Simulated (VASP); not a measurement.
Input of a VASP 6.6.1 run:

The input INCAR:

```
SYSTEM = Ir12CO
PREC = Accurate
ENCUT = 520
EDIFF = 1E-6
ISMEAR = 0
SIGMA = 0.1
LREAL = .FALSE.
LASPH = .TRUE.
NELM = 100
ALGO = Normal
ISIF = 2
LWAVE = .FALSE.
LCHARG = .FALSE.
LDIPOL = .TRUE.
IDIPOL = 3
DIPOL = 0.5 0.5 0.299
GGA = PE
IVDW = 12
NBANDS = 72
```

The input KPOINTS:

```
Automatic mesh
0
G
  6 6 1
  0 0 0
```

File POSCAR:

```
Ir12CO
1.0
    5.4309029927      0.0000000000      0.0000000000
   -2.7154514963      4.7032999572      0.0000000000
    0.0000000000      0.0000000000     23.3903533333
Ir O C
12 1 1
Direct
    0.3333333333      0.1666666667      0.1710106702
    0.3333333333      0.6666666667      0.1710106702
    0.8333333333      0.1666666667      0.1710106702
    0.8333333333      0.6666666667      0.1710106702
    0.1666666667      0.3333333333      0.2637950696
    0.1666666667      0.8333333333      0.2637950696
    0.6666666667      0.3333333333      0.2637950696
    0.6666666667      0.8333333333      0.2637950696
    0.0000000000      0.0000000000      0.3565723533
    0.0000000000      0.5000000000      0.3565723533
    0.5000000000      0.0000000000      0.3565723533
    0.5000000000      0.5000000000      0.3565723533
    0.3333333333      0.1666666667      0.4848303560
    0.3333333333      0.1666666667      0.5339959237
```

Potentials or basis: VASP PAW PBE potentials, release 64 (Ir, O, C).

Run with:

```console
$ cat potpaw_PBE.64/Ir/POTCAR potpaw_PBE.64/O/POTCAR potpaw_PBE.64/C/POTCAR > POTCAR
$ mpirun -np 1 vasp_std > vasp.out
```

Question: Estimate the largest force.

Answer: 0.871 eV/Å.

Question: Estimate the dispersion energy per atom.

Answer: -0.429 eV.

Question: Predict the band gap on the k mesh.

Answer: Zero (bands 59 and 60 overlap by 1.17 eV).

Forces in eV/Å, atoms in the order of the input:
```
Ir   0.000  0.000 -0.036
Ir   0.014  0.008 -0.035
Ir   0.000 -0.016 -0.035
Ir  -0.014  0.008 -0.035
Ir  -0.005  0.003 -0.015
Ir   0.000 -0.006 -0.015
Ir   0.005  0.003 -0.015
Ir   0.000  0.000 -0.015
Ir  -0.036 -0.021 -0.025
Ir   0.000  0.000  0.046
Ir   0.036 -0.021 -0.025
Ir   0.000  0.041 -0.025
O    0.000  0.000  0.871
C    0.000  0.000 -0.639
```

Caveat: spin-orbit coupling is left out, which moves the levels of the heavy elements.

Timing: the PBE+D3(BJ) single point behind this (14 atoms in its input) took 9.2 min (wall time) on one MPI rank of Intel Xeon 6975P-C (Granite Rapids). The host was shared with other jobs, which can slow a run.
